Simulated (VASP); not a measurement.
Here is a VASP 6.6.1 calculation.

File INCAR:

```
PREC = Accurate
ENCUT = 600
EDIFF = 1E-6
ISMEAR = 0
SIGMA = 0.1
LREAL = F
LASPH = T
NELM = 200
ALGO = Normal
ISIF = 2
LWAVE = F
LCHARG = F
GGA = PE
NBANDS = 14
GGA_COMPAT = F
LMAXMIX = 6
```

The input KPOINTS:

```
regular mesh
0
Gamma
  12 12 12
```

File POSCAR:

```
AcC
1.0
    0.0000000000      3.0089330381      3.0089330381
    3.0089330381      0.0000000000      3.0089330381
    3.0089330381      3.0089330381      0.0000000000
Ac C
1 1
Direct
    0.0000000000      0.0000000000      0.0000000000
    0.2500000000      0.2500000000      0.2500000000
```

Potentials or basis: VASP PAW PBE potentials, release 64 (Ac, C).

Command:

```console
$ cat potpaw_PBE.64/Ac/POTCAR potpaw_PBE.64/C/POTCAR > POTCAR
$ mpirun -np 1 vasp_std > vasp.out
```

(1) Estimate the band gap on the k mesh.

(2) Predict the pressure.

Results:

(1) zero (an odd number of electrons rules out a gap without spin polarisation).

(2) 0.0 GPa.

Caveat: spin-orbit coupling is left out, which moves the levels of the heavy elements; an odd number of electrons without spin polarisation forces a metal; a magnetic or distorted state may lie lower.

The PBE single point behind this (2 atoms in its input) needed 34 s of wall time on one MPI rank of Intel Xeon 6975P-C (Granite Rapids). The host was shared with other jobs, which can slow a run.
